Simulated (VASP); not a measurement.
A run of VASP 6.6.1:

INCAR

```
SYSTEM = Cu
  PREC = Accurate
  ENCUT = 520
  EDIFF = 1E-7
  ISMEAR = 0
  SIGMA = 0.15
  LREAL = .False.
  LASPH = .True.
  NELM = 80
  ALGO = Fast
  ISIF = 2
  LWAVE = .False.
  LCHARG = .False.
  GGA = PS
  NBANDS = 12
```

Contents of KPOINTS:

```
regular mesh
0
Gamma
  30 30 30
  0 0 0
```

File POSCAR:

```
Cu
1.0
   -1.4595426469      1.4595426469      1.3600071991
    1.4595426469     -1.4595426469      1.3600071991
    1.4306408123      1.4306408123     -1.3600071991
Cu
1
Direct
    0.0000000000      0.0000000000      0.0000000000
```

Potentials or basis: VASP PAW PBE potentials, release 64 (Cu).

Command:

```bash
$ cat potpaw_PBE.64/Cu/POTCAR > POTCAR
$ mpirun -np 1 vasp_std > vasp.out
```

Hardware: 1 thread of AMD EPYC 9R45 96-Core Processor (Zen 5) (shared host).

Estimate the wall time of this run.

It took 4.9 min on 1 thread of AMD EPYC 9R45 96-Core Processor (Zen 5) (shared host), peak memory 0.53 GiB. Counts: scf iterations 14, k points 3736.
